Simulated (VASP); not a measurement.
# PtSe2 in VASP: single point with PBE+D3(BJ)

Aim: the single point of PtSe2 with PBE+D3(BJ).

Program: VASP 6.6.1. These are calculated values, not measurements. Logs are shortened: lines on timing, memory, paths and dates and some standing lists are left out, and cuts for length are marked.

**1. The cell of the first run**

The cell holds a slab with vacuum, 9 atoms: a = 6.417 Å, b = 6.417 Å, c = 20.820 Å, α = 90.00°, β = 90.00°, γ = 120.00°.

**2. Single point, PBE+D3(BJ)**

The input, INCAR:

```
SYSTEM = PtSe2
ALGO = Normal
DIPOL = 0.5 0.5 0.423
EDIFF = 1E-6
ENCUT = 400
GGA = PE
GGA_COMPAT = .False.
IDIPOL = 3
ISIF = 2
ISMEAR = 0
IVDW = 12
LASPH = .True.
LCHARG = .True.
LDIPOL = .True.
LELF = .True.
LREAL = .False.
LVACPOTAV = .True.
LVHAR = .True.
LWAVE = .False.
NBANDS = 43
NELM = 120
NELMDL = -8
PREC = Accurate
SIGMA = 0.04
```

The input, KPOINTS:

```
k-points
0
Gamma
  6 6 1
  0 0 0
```

The input, POSCAR:

```
PtSe2
1.0
    5.5571019722      3.2083943196      0.0000000000
   -5.5571019722      3.2083943196      0.0000000000
    0.0000000000      0.0000000000     20.8200000000
Se Pt
6 3
Direct
    0.3333330000      0.3333330000      0.3589272735
    0.6689143663      1.0077930098      0.3589303551
   -0.0055111337      0.6688808200      0.3589375138
    0.3306229524      0.9973313780      0.4860776704
    0.6612734699      0.6716259748      0.4860935783
    0.0048504380      0.3410253802      0.4860936784
   -0.0011032351      0.0033314747      0.4232020498
    0.3322436875      0.6699960573      0.4208988696
    0.6656032466      0.3366633292      0.4238108858
```

Potentials or basis: VASP PAW PBE potentials, release 64 (Se, Pt).

Run with:

```console
$ cat potpaw_PBE.64/Se/POTCAR potpaw_PBE.64/Pt/POTCAR > POTCAR
$ mpirun -np 1 vasp_std > vasp.out
```

OUTCAR:

```text
SYSTEM = PtSe2
   EDIFF = 1E-6
   ENCUT = 400
   GGA = PE
   ISIF = 2
   ISMEAR = 0
   IVDW = 12
   LASPH = .True.
   LREAL = .False.
   NELM = 120
   NELMDL = -8
   PREC = Accurate
 IVDW          = 12

 ion  position               nearest neighbor table
   1  0.333  0.333  0.359-   9 2.52   7 2.52   8 2.52
   2  0.669  0.008  0.359-   9 2.51   7 2.52   8 2.52
   3  0.994  0.669  0.359-   9 2.51   7 2.52   8 2.52
   4  0.331  0.997  0.486-   8 2.51   7 2.52   9 2.52
   5  0.661  0.672  0.486-   8 2.51   7 2.52   9 2.52
   6  0.005  0.341  0.486-   8 2.51   7 2.52   9 2.52
   7  0.999  0.003  0.423-   5 2.52   4 2.52   6 2.52   2 2.52   1 2.52   3 2.52
   8  0.332  0.670  0.421-   4 2.51   6 2.51   5 2.51   3 2.52   1 2.52   2 2.52
   9  0.666  0.337  0.424-   2 2.51   3 2.51   1 2.52   6 2.52   4 2.52   5 2.52

  LATTYP: Found a hexagonal cell.
 ALAT       =     6.4167886391
 C/A-ratio  =     3.2446136488

  Lattice vectors:

 A1 = (   5.5571019722,   3.2083943196,   0.0000000000)
 A2 = (  -5.5571019722,   3.2083943196,   0.0000000000)
 A3 = (   0.0000000000,   0.0000000000,  20.8200000000)

Analysis of symmetry for initial positions (statically):
=====================================================================
 Subroutine PRICEL returns:
 Original cell was already a primitive cell.

 Routine SETGRP: Setting up the symmetry group for a
 hexagonal supercell.

 Subroutine GETGRP returns: Found  1 space group operations
 (whereof  1 operations were pure point group operations)
 out of a pool of 24 trial point group operations.

The static configuration has the point symmetry C_1 .

Analysis of symmetry for dynamics (positions and initial velocities):
=====================================================================
 Subroutine PRICEL returns:
 Original cell was already a primitive cell.

 Routine SETGRP: Setting up the symmetry group for a
 hexagonal supercell.

 Subroutine GETGRP returns: Found  1 space group operations
 (whereof  1 operations were pure point group operations)
 out of a pool of 24 trial point group operations.

The dynamic configuration has the point symmetry C_1 .

 Subroutine INISYM returns: Found  1 space group operations
 (whereof  1 operations are pure point group operations),
 and found     1 'primitive' translations

----------------------------------------------------------------------------------------

                                     Primitive cell

  volume of cell :     742.4152

  direct lattice vectors                    reciprocal lattice vectors
     5.557101972  3.208394320  0.000000000     0.089974955  0.155841194  0.000000000
    -5.557101972  3.208394320  0.000000000    -0.089974955  0.155841194  0.000000000
     0.000000000  0.000000000 20.820000000     0.000000000  0.000000000  0.048030740

  length of vectors
     6.416788639  6.416788639 20.820000000     0.179949910  0.179949910  0.048030740

  position of ions in fractional coordinates (direct lattice)
     0.333333000  0.333333000  0.358927274
     0.668914366  0.007793010  0.358930355
     0.994488866  0.668880820  0.358937514
     0.330622952  0.997331378  0.486077670
     0.661273470  0.671625975  0.486093578
     0.004850438  0.341025380  0.486093678
     0.998896765  0.003331475  0.423202050
     0.332243687  0.669996057  0.420898870
     0.665603247  0.336663329  0.423810886

  ion indices of the primitive-cell ions
   primitive index   ion index
                 1           1
                 2           2
                 3           3
                 4           4
                 5           5
                 6           6
                 7           7
                 8           8
                 9           9

----------------------------------------------------------------------------------------

 KPOINTS: k-points

Automatic generation of k-mesh.
 Grid dimensions read from file:
 generate k-points for:    6    6    1

 Generating k-lattice:

  Cartesian coordinates                     Fractional coordinates (reciprocal lattice)
     0.014995826  0.025973532  0.000000000     0.166666667  0.000000000  0.000000000
    -0.014995826  0.025973532  0.000000000     0.000000000  0.166666667  0.000000000
     0.000000000  0.000000000  0.048030740     0.000000000  0.000000000  1.000000000

  Length of vectors
     0.029991652  0.029991652  0.048030740

  Shift w.r.t. Gamma in fractional coordinates (k-lattice)
     0.000000000  0.000000000  0.000000000

 Subroutine IBZKPT returns following result:
 ===========================================

 Found     20 irreducible k-points:

 Following reciprocal coordinates:
            Coordinates               Weight
  0.000000  0.000000  0.000000      1.000000
  0.166667  0.000000  0.000000      2.000000
  0.000000  0.166667  0.000000      2.000000
 -0.166667  0.166667  0.000000      2.000000
  0.333333  0.000000  0.000000      2.000000
  0.000000  0.333333  0.000000      2.000000
[... 12 lines left out ...]
  0.500000 -0.166667  0.000000      2.000000
  0.333333  0.333333  0.000000      2.000000
   k-points           NKPTS =     20   k-points in BZ     NKDIM =     20   number of bands    NBANDS=     43
   number of dos      NEDOS =    301   number of ions     NIONS =      9
   total plane-waves  NPLWV = 246960
   dimension x,y,z NGX =    42 NGY =   42 NGZ =  140
   dimension x,y,z NGXF=    84 NGYF=   84 NGZF=  280
   ions per type =               6   3
   NGX,Y,Z   is equivalent  to a cutoff of  10.88, 10.88, 11.18 a.u.
   NGXF,Y,Z  is equivalent  to a cutoff of  21.76, 21.76, 22.36 a.u.
 SYSTEM =  PtSe2
   PREC   = accura    normal or accurate (medium, high low for compatibility)
   ISTART =      0    job   : 0-new  1-cont  2-samecut
   ICHARG =      2    charge: 1-file 2-atom 10-const
   ISPIN  =      1    spin polarized calculation?
   LNONCOLLINEAR =      F non collinear calculations
   LSORBIT =      F    spin-orbit coupling
   LASPH  =      T    aspherical Exc in radial PAW
   ENCUT  =  400.0 eV  29.40 Ry    5.42 a.u.  10.46 10.46 33.95*2*pi/ulx,y,z
   NELM   =    120;   NELMIN=  2; NELMDL= -8     # of ELM steps
   EDIFF  = 0.1E-05   stopping-criterion for ELM
   LREAL  =      F    real-space projection
   EDIFFG = 0.1E-04   stopping-criterion for IOM
   NSW    =      0    number of steps for IOM
   IBRION =     -1    ionic relax: 0-MD 1-quasi-New 2-CG
   NFREE  =      0    steps in history (QN), initial steepest desc. (CG)
   ISIF   =      2    stress and relaxation
   ISYM   =      2    0-nonsym 1-usesym 2-fastsym
   POTIM  = 0.5000    time-step for ionic-motion
   TEBEG  =    0.0;   TEEND  =   0.0 temperature during run
   PSTRESS=    0.0 pullay stress
   NELECT =      66.0000    total number of electrons
   NUPDOWN=      -1.0000    fix difference up-down
   EMIN   =  10.00;   EMAX   =-10.00  energy-range for DOS
   EFERMI =   0.00;   METHOD = LEGACY
   ISMEAR =     0;   SIGMA  =   0.04  broadening in eV -4-tet -1-fermi 0-gaus
   EFERMI_NEDOS =   21; number of points for ismear=-14 and -15
   IALGO  =     38    algorithm
   IMIX   =      4    mixing-type and parameters
     AMIX     =   0.40;   BMIX     =  1.00
     AMIX_MAG =   1.60;   BMIX_MAG =  1.00
  volume/ion in A,a.u.               =      82.49       556.67
  Fermi-wavevector in a.u.,A,eV,Ry     =   0.730646  1.380721  7.263389  0.533844
  Thomas-Fermi vector in A             =   1.822668
   LORBIT       =      0    0 simple, 1 ext, 2 COOP (PROOUT), +10 PAW based schemes
   GGA     = PE    functional components
   LHFCALC =     F    Hartree Fock is set to
   AEXX    =    0.0000 exact exchange contribution
   IVDW    =    12    specifies the selected vdW correction
   LEPSILON=     F    determine dielectric tensor
   LRPA    =     F    only Hartree local field effects (RPA)
 non-spin polarized calculation
 Gauss-broadening in eV      SIGMA  =   0.04
  energy-cutoff  :      400.00
  volume of cell :      742.42
 maximum number of plane-waves:     13540
 NGX is ok and might be reduce to    42
   NGX = 21   NGY = 21   NGZ = 67

 dipolmoment           0.000000      0.000000     -0.001280 electrons x Angstroem

 number of electron      65.9999997 magnetization

 dipolmoment           0.000000      0.000000      0.000120 electrons x Angstroem

 Free energy of the ion-electron system (eV)
  ---------------------------------------------------
  ext. energy  EPLUGINS =         0.00000000
  ---------------------------------------------------
  free energy    TOTEN  =       -42.84692502 eV

  energy without entropy =      -42.84692502  energy(sigma->0) =      -42.84692502

 E-fermi :  -2.7155     XC(G=0):  -3.2631

 val. band max:       -2.9193839531   @ k =   0.0000   0.0000   0.0000
 cond. band min:      -1.4891540626   @ k =   0.5000   0.3333   0.0000
 fundamental gap:      1.4302298905
 Fermi energy:        -2.7154983775

 k-point     1 :       0.0000    0.0000    0.0000
  band No.  band energies     occupation
      1     -16.9827      2.00000
      2     -15.3171      2.00000
      3     -15.3167      2.00000
      4     -15.3056      2.00000
      5     -15.3048      2.00000
      6     -15.2127      2.00000
[... 35 lines left out ...]
     42       2.6701      0.00000
     43       2.7644      0.00000

 k-point     2 :       0.1667    0.0000    0.0000
  band No.  band energies     occupation
      1     -16.8826      2.00000
      2     -15.4241      2.00000
      3     -15.3715      2.00000
      4     -15.3152      2.00000
      5     -15.2984      2.00000
      6     -15.2162      2.00000
[... 35 lines left out ...]
     42       2.8714      0.00000
     43       2.9451      0.00000

 k-point     3 :       0.0000    0.1667    0.0000
  band No.  band energies     occupation
      1     -16.8826      2.00000
      2     -15.4241      2.00000
      3     -15.3716      2.00000
      4     -15.3152      2.00000
      5     -15.2983      2.00000
      6     -15.2162      2.00000
[... 35 lines left out ...]
     42       2.8714      0.00000
     43       2.9451      0.00000

 k-point     4 :      -0.1667    0.1667    0.0000
  band No.  band energies     occupation
      1     -16.8826      2.00000
      2     -15.4241      2.00000
      3     -15.3716      2.00000
      4     -15.3152      2.00000
      5     -15.2984      2.00000
      6     -15.2162      2.00000
[... 679 lines left out ...]
     42       2.7414      0.00000
     43       3.0536      0.00000

 k-point    19 :       0.5000   -0.1667    0.0000
  band No.  band energies     occupation
      1     -16.3439      2.00000
      2     -15.9219      2.00000
      3     -15.6505      2.00000
      4     -15.2940      2.00000
      5     -15.2686      2.00000
      6     -15.2433      2.00000
[... 35 lines left out ...]
     42       2.7415      0.00000
     43       3.0536      0.00000

 k-point    20 :       0.3333    0.3333    0.0000
  band No.  band energies     occupation
      1     -16.0006      2.00000
      2     -15.9861      2.00000
      3     -15.9806      2.00000
      4     -15.2677      2.00000
      5     -15.2657      2.00000
      6     -15.2639      2.00000
[... 35 lines left out ...]
     42       2.0538      0.00000
     43       3.5518      0.00000

------------------------ aborting loop because EDIFF is reached ----------------------------------------

 Edisp (eV)   -2.69359

 E8    (eV) :    -1.2364

  FORCE on cell =-STRESS in cart. coord.  units (eV):
  Direction    XX          YY          ZZ          XY          YZ          ZX
  --------------------------------------------------------------------------------------
  -------------------------------------------------------------------------------------
  Total       0.14561     0.14482     0.07531    -0.00129     0.00046    -0.00270
  in kB       0.31424     0.31254     0.16252    -0.00277     0.00100    -0.00582
  external pressure =        0.26 kB  Pullay stress =        0.00 kB

 VOLUME and BASIS-vectors are now :
 -----------------------------------------------------------------------------
  energy-cutoff  :      400.00
  volume of cell :      742.42
      direct lattice vectors                 reciprocal lattice vectors
     5.557101972  3.208394320  0.000000000     0.089974955  0.155841194  0.000000000
    -5.557101972  3.208394320  0.000000000    -0.089974955  0.155841194  0.000000000
     0.000000000  0.000000000 20.820000000     0.000000000  0.000000000  0.048030740

 POSITION                                       TOTAL-FORCE (eV/Angst)
 -----------------------------------------------------------------------------------
      0.00000      2.13893      7.47287        -0.027025      0.003699      0.001594
      3.67392      2.17114      7.47293         0.012724     -0.027260      0.000543
      1.80944      5.33675      7.47308         0.015265      0.023470     -0.000426
     -3.70497      4.26060     10.12014        -0.092808      0.107158      0.046225
     -0.05753      4.27647     10.12047         0.135572      0.023864      0.043623
     -1.86816      1.10971     10.12047        -0.043794     -0.130902      0.043922
      5.53246      3.21554      8.81107         0.001479      0.001543     -0.094600
     -1.87692      3.21558      8.76311         0.002454      0.000508      0.033284
      1.82795      3.21567      8.82374        -0.003868     -0.002081     -0.074166
 -----------------------------------------------------------------------------------
    total drift:                                0.000854     -0.000267      0.000606

  FREE ENERGIE OF THE ION-ELECTRON SYSTEM (eV)
  ---------------------------------------------------
  free  energy   TOTEN  =       -45.5405147820 eV

  energy  without entropy=      -45.5405147820  energy(sigma->0) =      -45.54051478

 vacuum level on the upper side and lower side of the slab         2.728         2.728
```

Wall time 18 min (1 thread of Intel Xeon 8259CL, shared host); peak memory 0.73 GiB.

What came out:

```yaml
Free_energy: -45.5405 eV
Largest_force: 0.149 eV/Å
Band_gap_on_the_k_mesh: 1.43 eV
Dispersion_energy_per_atom: -0.299 eV
```

Forces in eV/Å, atoms in the order of the input:
```
Se  -0.027  0.004  0.002
Se   0.013 -0.027  0.001
Se   0.015  0.023  0.000
Se  -0.093  0.107  0.046
Se   0.136  0.024  0.044
Se  -0.044 -0.131  0.044
Pt   0.001  0.002 -0.095
Pt   0.002  0.001  0.033
Pt  -0.004 -0.002 -0.074
```

Levels at points of the mesh, in eV from the valence-band top:
```csv
k point,band 29,band 30,band 31,band 32,band 33,band 34,band 35,band 36,band 37,band 38
"(0.00, 0.00, 0.00)",-0.99,-0.99,-0.69,0.00,0.00,1.75,1.75,1.77,1.77,2.96
"(0.50, 0.00, 0.00)",-0.91,-0.72,-0.72,-0.10,-0.09,1.70,1.73,1.83,1.85,2.40
"(0.00, 0.50, 0.00)",-0.91,-0.72,-0.72,-0.10,-0.09,1.70,1.73,1.83,1.85,2.40
"(0.50, 0.50, 0.00)",-0.91,-0.72,-0.72,-0.10,-0.09,1.70,1.73,1.83,1.85,2.40
```

Caveat: spin-orbit coupling is left out, which moves the levels of the heavy elements.
